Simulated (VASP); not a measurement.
Input of a VASP 6.6.1 run:

Contents of INCAR:

```
  PREC = Accurate
  ENCUT = 500
  EDIFF = 1E-6
  ISMEAR = -1
  SIGMA = 0.05
  LREAL = False
  LASPH = True
  NELM = 120
  ALGO = Normal
  ISIF = 2
  LWAVE = False
  LCHARG = True
  LELF = True
  LVHAR = True
  NBANDS = 12
  GGA_COMPAT = False
```

KPOINTS

```
Automatic mesh
0
Gamma
  11 11 11
```

POSCAR

```
Ta
1.0
   -1.5843108909      1.5843108909      1.5843108909
    1.5843108909     -1.5843108909      1.5843108909
    1.5843108909      1.5843108909     -1.5843108909
Ta
1
Direct
    0.0000000000      0.0000000000      0.0000000000
```

Potentials or basis: VASP PAW LDA potentials, release 64 (Ta_sv_GW).

Launch:

```console
$ cat potpaw_LDA.64/Ta_sv_GW/POTCAR > POTCAR
$ mpirun -np 1 vasp_std > vasp.out
```

(1) Estimate the pressure.

(2) Estimate the band gap on the k mesh.

## Answers

(1) 20.3 GPa.

(2) zero (an odd number of electrons rules out a gap without spin polarisation).

Caveat: the cell stands under pressure; spin-orbit coupling is left out, which moves the levels of the heavy elements.

The LDA single point behind this needed 13 s of wall time on one MPI rank of Intel Xeon Platinum 8259CL (Skylake/Cascade Lake). The host was shared with other jobs, which can slow a run.
